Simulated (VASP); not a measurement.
# CdSe in VASP: a series of runs, part 2 of 2

VASP 6.6.1.

### 4 Single point, r2SCAN

This run uses another cell than the first one, of 28.41 Å³/atom.

Input file POSCAR:

```
CdSe
1.0
    0.0000000000      3.0514463470      3.0514463470
    3.0514463470      0.0000000000      3.0514463470
    3.0514463470      3.0514463470      0.0000000000
Cd Se
1 1
Direct
    0.0000000000      0.0000000000      0.0000000000
    0.7500000000      0.7500000000      0.7500000000
```

Input file INCAR.step1:

```
SYSTEM = CdSe
ALGO     = Normal         ! electronic algorithm
EDIFF    = 1E-5           ! SCF threshold, eV
ENCUT    = 550            ! plane-wave cutoff, eV
GGA      = PE             ! functional
GGA_COMPAT= .FALSE.      
ISMEAR   = 0              ! smearing method
LASPH    = .TRUE.         ! aspherical terms in the spheres
LCHARG   = .FALSE.        ! write CHGCAR
LREAL    = .FALSE.        ! projectors in reciprocal space
LWAVE    = .TRUE.         ! write WAVECAR
NBANDS   = 16             ! bands
NELM     = 120            ! most SCF steps
PREC     = Accurate       ! precision mode
SIGMA    = 0.01           ! smearing width, eV
```

Input file INCAR.step2:

```
SYSTEM = CdSe
ALGO     = Normal         ! electronic algorithm
EDIFF    = 1E-6           ! SCF threshold, eV
ENCUT    = 550            ! plane-wave cutoff, eV
GGA_COMPAT= .FALSE.      
ISIF     = 2              ! what is computed and relaxed
ISMEAR   = 0              ! smearing method
ISTART   = 1            
LASPH    = .TRUE.         ! aspherical terms in the spheres
LCHARG   = .FALSE.        ! write CHGCAR
LMIXTAU  = .TRUE.       
LREAL    = .FALSE.        ! projectors in reciprocal space
LWAVE    = .FALSE.        ! write WAVECAR
METAGGA  = R2SCAN         ! meta-GGA
NBANDS   = 16             ! bands
NELM     = 120            ! most SCF steps
PREC     = Accurate       ! precision mode
SIGMA    = 0.01           ! smearing width, eV
```

Input file KPOINTS:

```
k-points
0
G
  6 6 6
  0 0 0
```

Potentials or basis: VASP PAW PBE potentials, release 64 (Cd, Se).

The run is started by

```bash
cat potpaw_PBE.64/Cd/POTCAR potpaw_PBE.64/Se/POTCAR > POTCAR
cp INCAR.step1 INCAR
mpirun -np 1 vasp_std > vasp.out
cp INCAR.step2 INCAR
mpirun -np 1 vasp_std > vasp.out
```

OUTCAR:

```text
SYSTEM = CdSe
   EDIFF = 1E-6
   ENCUT = 550
   ISIF = 2
   ISMEAR = 0
   ISTART = 1
   LASPH = .TRUE.
   LREAL = .FALSE.
   METAGGA = R2SCAN
   NELM = 120
   PREC = Accurate

 ion  position               nearest neighbor table
   1  0.000  0.000  0.000-   2 2.64   2 2.64   2 2.64   2 2.64
   2  0.750  0.750  0.750-   1 2.64   1 2.64   1 2.64   1 2.64

  LATTYP: Found a face centered cubic cell.
 ALAT       =     6.1028926940

  Lattice vectors:

 A1 = (   0.0000000000,   3.0514463470,   3.0514463470)
 A2 = (   3.0514463470,   0.0000000000,   3.0514463470)
 A3 = (   3.0514463470,   3.0514463470,   0.0000000000)

Analysis of symmetry for initial positions (statically):
=====================================================================
 Subroutine PRICEL returns:
 Original cell was already a primitive cell.

 Routine SETGRP: Setting up the symmetry group for a
 face centered cubic supercell.

 Subroutine GETGRP returns: Found 24 space group operations
 (whereof 24 operations were pure point group operations)
 out of a pool of 48 trial point group operations.

The static configuration has the point symmetry T_d .

Analysis of symmetry for dynamics (positions and initial velocities):
=====================================================================
 Subroutine PRICEL returns:
 Original cell was already a primitive cell.

 Routine SETGRP: Setting up the symmetry group for a
 face centered cubic supercell.

 Subroutine GETGRP returns: Found 24 space group operations
 (whereof 24 operations were pure point group operations)
 out of a pool of 48 trial point group operations.

The dynamic configuration has the point symmetry T_d .

 Subroutine INISYM returns: Found 24 space group operations
 (whereof 24 operations are pure point group operations),
 and found     1 'primitive' translations

[... 103 lines left out ...]
   IMIX   =      4    mixing-type and parameters
     AMIX     =   0.40;   BMIX     =  1.00
     AMIX_MAG =   1.60;   BMIX_MAG =  1.00
  volume/ion in A,a.u.               =      28.41       191.74
  Fermi-wavevector in a.u.,A,eV,Ry     =   1.115963  2.108865 16.944344  1.245374
  Thomas-Fermi vector in A             =   2.252573
   LORBIT       =      0    0 simple, 1 ext, 2 COOP (PROOUT), +10 PAW based schemes
   METAGGA = R2SCAN    functional components
   LHFCALC =     F    Hartree Fock is set to
   AEXX    =    0.0000 exact exchange contribution
   IVDW    =     0    specifies the selected vdW correction
   LEPSILON=     F    determine dielectric tensor
   LRPA    =     F    only Hartree local field effects (RPA)
 non-spin polarized calculation
 Gauss-broadening in eV      SIGMA  =   0.01
  energy-cutoff  :      550.00
  volume of cell :       56.83
 maximum number of plane-waves:      1687
 NGX is ok and might be reduce to    36

 number of electron      17.9999997 magnetization

 Free energy of the ion-electron system (eV)
  ---------------------------------------------------
  ext. energy  EPLUGINS =         0.00000000
  ---------------------------------------------------
  free energy    TOTEN  =       -35.90947474 eV

  energy without entropy =      -35.90947474  energy(sigma->0) =      -35.90947474

 E-fermi :   0.6626     XC(G=0):  -9.3786

 val. band max:        0.5654188608   @ k =   0.0000   0.0000   0.0000
 cond. band min:       1.6277902333   @ k =   0.0000   0.0000   0.0000
 fundamental gap:      1.0623713725
 Fermi energy:         0.6625627080

 k-point     1 :       0.0000    0.0000    0.0000
  band No.  band energies     occupation
      1     -12.3960      2.00000
      2      -7.5699      2.00000
      3      -7.5699      2.00000
      4      -7.5699      2.00000
      5      -7.1793      2.00000
      6      -7.1793      2.00000
[... 281 lines left out ...]
      3      -7.3549      2.00000
      4      -7.2448      2.00000
      5      -7.1513      2.00000
      6      -6.7201      2.00000
[... 8 lines left out ...]
     15      14.0258      0.00000
     16      14.1854      0.00000

------------------------ aborting loop because EDIFF is reached ----------------------------------------

  FORCE on cell =-STRESS in cart. coord.  units (eV):
  Direction    XX          YY          ZZ          XY          YZ          ZX
  --------------------------------------------------------------------------------------
  -------------------------------------------------------------------------------------
  Total        0.3726588      0.3726588      0.3726588      0.0000000      0.0000000      0.0000000
  in kB       10.5069051     10.5069051     10.5069051      0.0000000      0.0000000      0.0000000
  external PRESSURE =      10.5069051 kB  Pullay stress =       0.0000000 kB

 VOLUME and BASIS-vectors are now :
 -----------------------------------------------------------------------------
  energy-cutoff  :      550.00
  volume of cell :       56.83
      direct lattice vectors                 reciprocal lattice vectors
     0.000000000  3.051446347  3.051446347    -0.163856723  0.163856723  0.163856723
     3.051446347  0.000000000  3.051446347     0.163856723 -0.163856723  0.163856723
     3.051446347  3.051446347  0.000000000     0.163856723  0.163856723 -0.163856723

 POSITION                                       TOTAL-FORCE (eV/Angst)
 -----------------------------------------------------------------------------------
      0.00000      0.00000      0.00000         0.000000      0.000000     -0.000000
      4.57717      4.57717      4.57717        -0.000000     -0.000000      0.000000
 -----------------------------------------------------------------------------------
    total drift:                               -0.000000     -0.000000     -0.000000

  FREE ENERGIE OF THE ION-ELECTRON SYSTEM (eV)
  ---------------------------------------------------
  free  energy   TOTEN  =       -35.9094747355 eV

  energy  without entropy=      -35.9094747355  energy(sigma->0) =      -35.90947474
```

OUTCAR.step1:

```text
SYSTEM = CdSe
   EDIFF = 1E-5
   ENCUT = 550
   GGA = PE
   ISMEAR = 0
   LASPH = .TRUE.
   LREAL = .FALSE.
[... 514 lines left out ...]
      0.00000      0.00000      0.00000         0.000000      0.000000      0.000000
      4.57717      4.57717      4.57717        -0.000000     -0.000000     -0.000000
 -----------------------------------------------------------------------------------
    total drift:                               -0.000000     -0.000000      0.000000

  FREE ENERGIE OF THE ION-ELECTRON SYSTEM (eV)
  ---------------------------------------------------
  free  energy   TOTEN  =        -5.4726867577 eV

  energy  without entropy=       -5.4726867577  energy(sigma->0) =       -5.47268676
```

OSZICAR.step1:

```text
N       E                     dE             d eps       ncg     rms          rms(c)
DAV:   1     0.109674159054E+03    0.10967E+03   -0.91284E+03   520   0.106E+03
DAV:   2    -0.178517243928E+01   -0.11146E+03   -0.10578E+03   624   0.254E+02
DAV:   3    -0.583427622646E+01   -0.40491E+01   -0.40420E+01   592   0.504E+01
DAV:   4    -0.585087928429E+01   -0.16603E-01   -0.16602E-01   688   0.322E+00
DAV:   5    -0.585098457889E+01   -0.10529E-03   -0.10529E-03   608   0.224E-01    0.610E+00
DAV:   6    -0.549355335668E+01    0.35743E+00   -0.53918E-01   728   0.879E+00    0.484E+00
DAV:   7    -0.547142325866E+01    0.22130E-01   -0.14449E-01   592   0.253E+00    0.208E+00
DAV:   8    -0.547238324587E+01   -0.95999E-03   -0.13722E-02   568   0.142E+00    0.251E-01
DAV:   9    -0.547256938217E+01   -0.18614E-03   -0.14404E-03   584   0.490E-01    0.461E-02
DAV:  10    -0.547263739102E+01   -0.68009E-04   -0.15835E-04   640   0.157E-01    0.429E-02
DAV:  11    -0.547268696262E+01   -0.49572E-04   -0.81715E-05   584   0.573E-02    0.156E-02
DAV:  12    -0.547268675774E+01    0.20488E-06   -0.21035E-06   464   0.184E-02
   1 F= -.54726868E+01 E0= -.54726868E+01  d E =-.505764E-65
```

Wall time 2.9 min (1 thread of Intel Xeon 8481C, shared host); peak memory 0.21 GiB.

Results:

| Quantity | Value |
| --- | --- |
| Free energy | -35.9095 eV |
| Pressure | 1.1 GPa |
| Band gap on the k mesh | 1.06 eV |

Caveat: the PAW data sets were made with another functional, which shifts forces and pressure a little.

### 5 Single point, r2SCAN (z stretched by -0.5 %, x and y held)

Input file POSCAR:

```
CdSe
1.0
    0.0000000000      3.0667802483      3.0514463470
    3.0667802483      0.0000000000      3.0514463470
    3.0667802483      3.0667802483      0.0000000000
Cd Se
1 1
Direct
    0.0000000000      0.0000000000      0.0000000000
    0.7500000000      0.7500000000      0.7500000000
```

Input file INCAR.step1:

```
SYSTEM = CdSe
PREC = Accurate
ENCUT = 550
ISMEAR = 0
SIGMA = 0.01
LREAL = .False.
LASPH = .True.
NELM = 120
NBANDS = 16
GGA = PE
ALGO = Normal
EDIFF = 1E-5
LWAVE = .True.
LCHARG = .False.
GGA_COMPAT = .False.
```

Input file INCAR.step2:

```
SYSTEM = CdSe
PREC = Accurate
ENCUT = 550
EDIFF = 1E-6
ISMEAR = 0
SIGMA = 0.01
LREAL = .False.
LASPH = .True.
NELM = 120
ALGO = Normal
ISIF = 2
LWAVE = .False.
LCHARG = .False.
METAGGA = R2SCAN
LMIXTAU = .True.
NBANDS = 16
ISTART = 1
GGA_COMPAT = .False.
```

Input file KPOINTS:

```
regular mesh
0
Gamma
  6 6 6
  0 0 0
```

The run is started by

```bash
cat potpaw_PBE.64/Cd/POTCAR potpaw_PBE.64/Se/POTCAR > POTCAR
cp INCAR.step1 INCAR
mpirun -np 1 vasp_std > vasp.out
cp INCAR.step2 INCAR
mpirun -np 1 vasp_std > vasp.out
```

Wall time 2.1 min (1 thread of Intel Xeon 8481C, shared host); peak memory 0.23 GiB.

Results (log left out):

```yaml
Free_energy: -35.9123 eV
Pressure: 0.5 GPa
Band_gap_on_the_k_mesh: 1.03 eV
```

Stress tensor (GPa, compression positive):
```
0.47 0.00 0.00
0.00 0.47 0.00
0.00 0.00 0.55
```

Levels at points of the mesh, in eV from the valence-band top:
```
           k point  band 5  band 6  band 7  band 8  band 9  band 10  band 11  band 12  band 13  band 14
(0.00, 0.00, 0.00)   -7.74   -7.73   -0.02   -0.02    0.00     1.03     6.46     6.46     6.46    10.22
(0.50, 0.00, 0.00)   -7.71   -7.45   -4.32   -0.75   -0.73     2.82     6.89     6.93     7.75    10.51
(0.50, 0.50, 0.00)   -7.68   -7.37   -3.99   -1.84   -1.84     3.47     4.09     9.61    10.82    10.82
(0.50, 0.00, 0.50)   -7.68   -7.38   -4.01   -1.82   -1.82     3.48     4.14     9.56    10.80    10.86
```

Caveat: the cell differs from its parent crystal (z stretched by -0.5 %, x and y held); the PAW data sets were made with another functional, which shifts forces and pressure a little.

### 6 The runs side by side

| cell | gap on the mesh (eV) | pressure (GPa) |
| --- | --- | --- |
| a = 4.337 Å, angles 60.0°, 2 atoms, atomic positions A | 1.03 | 0.2 |
| a = 4.348 Å, angles 59.7°, 2 atoms, atomic positions B | 1.02 | 0.2 |
| a = 4.315 Å, angles 60.0°, 2 atoms, atomic positions A | 1.06 | 1.1 |
| a = 4.326, b = 4.326, c = 4.337 Å, angles 59.9, 59.9, 60.2°, 2 atoms, atomic positions A | 1.03 | 0.5 |

Alike in all rows: task single point; level r2SCAN; potentials or basis VASP PAW PBE potentials, release 64 (Cd, Se); no spin polarisation; k mesh 6 × 6 × 6; cutoff (eV) 550; smearing gaussian 0.01 eV.

Caveats: the PAW data sets were made with another functional, which shifts forces and pressure a little.

Total energies depend on the potentials used, so only differences within one code and one set of settings carry meaning.
